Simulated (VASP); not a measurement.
# InSe in VASP: single point with PBE+D3(BJ)

Aim: the single point of InSe with PBE+D3(BJ).

All numbers are computed with VASP 6.6.1; they aren't measurements. Logs are shortened: lines on timing, memory, paths and dates and some standing lists are left out, and cuts for length are marked.

### 1 The cell of the first run

The cell holds a slab with vacuum, 8 atoms: a = 4.027 Å, b = 4.027 Å, c = 28.271 Å, α = 90.00°, β = 90.00°, γ = 120.00°.

### 2 Single point, PBE+D3(BJ) (layers slid over each other)

The input, INCAR:

```
PREC = Accurate ; ENCUT = 520
EDIFF = 1E-6 ; ISMEAR = 0
SIGMA = 0.05 ; LREAL = F
LASPH = T ; NELM = 100
ALGO = Normal ; ISIF = 2
LWAVE = F ; LCHARG = F
LDIPOL = T ; IDIPOL = 3
DIPOL = 0.5 0.5 0.415 ; GGA = PE
IVDW = 12 ; NBANDS = 48
```

The input, KPOINTS:

```
regular mesh
0
Gamma
  9 9 1
```

The input, POSCAR:

```
InSe
1.0
    4.0266103962      0.0000000000      0.0000000000
   -2.0133051981      3.4871468942      0.0000000000
    0.0000000000      0.0000000000     28.2707105020
Se In
4 4
Direct
    0.0000000000      0.0000000000      0.1591753415
    0.0000000000      0.0000000000      0.3496677330
    0.2222222222      0.1111111111      0.4808989590
    0.2222222222      0.1111111111      0.6713913504
    0.6666666667      0.3333333333      0.2049979890
    0.6666666667      0.3333333333      0.3038451602
   -0.4444444444     -0.2222222222      0.5267216065
   -0.4444444444     -0.2222222222      0.6255687776
```

Potentials or basis: VASP PAW PBE potentials, release 64 (Se, In_d).

Command:

```sh
cat potpaw_PBE.64/Se/POTCAR potpaw_PBE.64/In_d/POTCAR > POTCAR
mpirun -np 1 vasp_std > vasp.out
```

OUTCAR:

```text
PREC = Accurate
   ENCUT = 520
   EDIFF = 1E-6
   ISMEAR = 0
   LREAL = F
   LASPH = T
   NELM = 100
   ISIF = 2
   GGA = PE
   IVDW = 12
 IVDW          = 12

 ion  position               nearest neighbor table
   1  0.000  0.000  0.159-   5 2.66   5 2.66   5 2.66
   2  0.000  0.000  0.350-   6 2.66   6 2.66   6 2.66
   3  0.222  0.111  0.481-   7 2.66   7 2.66   7 2.66
   4  0.222  0.111  0.671-   8 2.66   8 2.66   8 2.66
   5  0.667  0.333  0.205-   1 2.66   1 2.66   1 2.66   6 2.79
   6  0.667  0.333  0.304-   2 2.66   2 2.66   2 2.66   5 2.79
   7  0.556  0.778  0.527-   3 2.66   3 2.66   3 2.66   8 2.79
   8  0.556  0.778  0.626-   4 2.66   4 2.66   4 2.66   7 2.79

  LATTYP: Found a hexagonal cell.
 ALAT       =     4.0266103962
 C/A-ratio  =     7.0209699276

  Lattice vectors:

 A1 = (   4.0266103962,   0.0000000000,   0.0000000000)
 A2 = (  -2.0133051981,   3.4871468942,   0.0000000000)
 A3 = (   0.0000000000,   0.0000000000,  28.2707105020)

Analysis of symmetry for initial positions (statically):
=====================================================================
 Subroutine PRICEL returns:
 Original cell was already a primitive cell.

 Routine SETGRP: Setting up the symmetry group for a
 hexagonal supercell.

 Subroutine GETGRP returns: Found  4 space group operations
 (whereof  2 operations were pure point group operations)
 out of a pool of 24 trial point group operations.

The static configuration has the point symmetry C_1h.
 The point group associated with its full space group is C_2h.

Analysis of symmetry for dynamics (positions and initial velocities):
=====================================================================
 Subroutine PRICEL returns:
 Original cell was already a primitive cell.

 Routine SETGRP: Setting up the symmetry group for a
 hexagonal supercell.

 Subroutine GETGRP returns: Found  4 space group operations
 (whereof  2 operations were pure point group operations)
 out of a pool of 24 trial point group operations.

The dynamic configuration has the point symmetry C_1h.
 The point group associated with its full space group is C_2h.

 Subroutine INISYM returns: Found  4 space group operations
 (whereof  2 operations are pure point group operations),
 and found     1 'primitive' translations

----------------------------------------------------------------------------------------

                                     Primitive cell

  volume of cell :     396.9598

[... 113 lines left out ...]
   EFERMI =   0.00;   METHOD = LEGACY
   ISMEAR =     0;   SIGMA  =   0.05  broadening in eV -4-tet -1-fermi 0-gaus
   EFERMI_NEDOS =   21; number of points for ismear=-14 and -15
   IALGO  =     38    algorithm
   IMIX   =      4    mixing-type and parameters
     AMIX     =   0.40;   BMIX     =  1.00
     AMIX_MAG =   1.60;   BMIX_MAG =  1.00
  volume/ion in A,a.u.               =      49.62       334.85
  Fermi-wavevector in a.u.,A,eV,Ry     =   0.943548  1.783047 12.113024  0.890282
  Thomas-Fermi vector in A             =   2.071266
   LORBIT       =      0    0 simple, 1 ext, 2 COOP (PROOUT), +10 PAW based schemes
   GGA     = PE    functional components
   LHFCALC =     F    Hartree Fock is set to
   AEXX    =    0.0000 exact exchange contribution
   IVDW    =    12    specifies the selected vdW correction
   LEPSILON=     F    determine dielectric tensor
   LRPA    =     F    only Hartree local field effects (RPA)
 non-spin polarized calculation
 Gauss-broadening in eV      SIGMA  =   0.05
  energy-cutoff  :      520.00
  volume of cell :      396.96
 maximum number of plane-waves:     10749
 NGX is ok and might be reduce to    30

 number of electron      75.9999999 magnetization

 dipolmoment           0.000000      0.000000     -0.000026 electrons x Angstroem

 Free energy of the ion-electron system (eV)
  ---------------------------------------------------
  ext. energy  EPLUGINS =         0.00000000
  ---------------------------------------------------
  free energy    TOTEN  =       -28.38776828 eV

  energy without entropy =      -28.38776828  energy(sigma->0) =      -28.38776828

 E-fermi :   0.0191     XC(G=0):  -5.6945

 val. band max:       -0.2555510117   @ k =   0.1111   0.0000   0.0000
 cond. band min:       0.9623537747   @ k =   0.0000   0.0000   0.0000
 fundamental gap:      1.2179047864
 Fermi energy:         0.0190663283

 k-point     1 :       0.0000    0.0000    0.0000
  band No.  band energies     occupation
      1     -14.5149      2.00000
      2     -14.5147      2.00000
      3     -14.3317      2.00000
      4     -14.3316      2.00000
      5     -14.3313      2.00000
      6     -14.3312      2.00000
[... 1213 lines left out ...]
     47       5.2867      0.00000
     48       5.3246      0.00000

 [... further k-points ...]

------------------------ aborting loop because EDIFF is reached ----------------------------------------

 vacuum level on the upper side and lower side of the slab       (xc-potential included)        -0.110        -0.110

 Edisp (eV)   -1.96684

 E8    (eV) :    -0.9219

  FORCE on cell =-STRESS in cart. coord.  units (eV):
  Direction    XX          YY          ZZ          XY          YZ          ZX
  --------------------------------------------------------------------------------------
  -------------------------------------------------------------------------------------
  Total      -0.05632    -0.07501    -0.17236     0.01619     0.05512     0.09546
  in kB      -0.22730    -0.30274    -0.69567     0.06533     0.22245     0.38530
  external pressure =       -0.41 kB  Pullay stress =        0.00 kB

 VOLUME and BASIS-vectors are now :
 -----------------------------------------------------------------------------
  energy-cutoff  :      520.00
  volume of cell :      396.96
      direct lattice vectors                 reciprocal lattice vectors
     4.026610396  0.000000000  0.000000000     0.248347841  0.143383693  0.000000000
    -2.013305198  3.487146894  0.000000000     0.000000000  0.286767386  0.000000000
     0.000000000  0.000000000 28.270710502     0.000000000  0.000000000  0.035372298

 POSITION                                       TOTAL-FORCE (eV/Angst)
 -----------------------------------------------------------------------------------
      0.00000      0.00000      4.50000        -0.000679     -0.000392     -0.012040
      0.00000      0.00000      9.88536        -0.020079     -0.011593      0.035541
      0.67110      0.38746     13.59536         0.020079      0.011593     -0.035541
      0.67110      0.38746     18.98071         0.000679      0.000392      0.012040
      2.01331      1.16238      5.79544        -0.001783     -0.001029      0.013046
      2.01331      1.16238      8.58992         0.001214      0.000701     -0.000782
      0.67110      2.71223     14.89079        -0.001214     -0.000701      0.000782
      0.67110      2.71223     17.68527         0.001783      0.001029     -0.013046
 -----------------------------------------------------------------------------------
    total drift:                               -0.000001     -0.000000     -0.003133

  FREE ENERGIE OF THE ION-ELECTRON SYSTEM (eV)
  ---------------------------------------------------
  free  energy   TOTEN  =       -30.3546034946 eV

  energy  without entropy=      -30.3546034946  energy(sigma->0) =      -30.35460349

 vacuum level on the upper side and lower side of the slab         5.388         5.388
```

It took 12 min on 1 thread of Intel Xeon 8481C, shared host; peak memory 0.66 GiB.

What came out:

```
Free energy                : -30.3546 eV
Largest force              : 0.042 eV/Å
Band gap on the k mesh     : 1.22 eV (least direct gap 1.26 eV)
Dispersion energy per atom : -0.246 eV
```

Forces in eV/Å, atoms in the order of the input:
```
Se  -0.001  0.000 -0.012
Se  -0.020 -0.012  0.036
Se   0.020  0.012 -0.036
Se   0.001  0.000  0.012
In  -0.002 -0.001  0.013
In   0.001  0.001 -0.001
In  -0.001 -0.001  0.001
In   0.002  0.001 -0.013
```

Caveat: the cell differs from its parent crystal (layers slid over each other); spin-orbit coupling is left out, which moves the levels of the heavy elements.
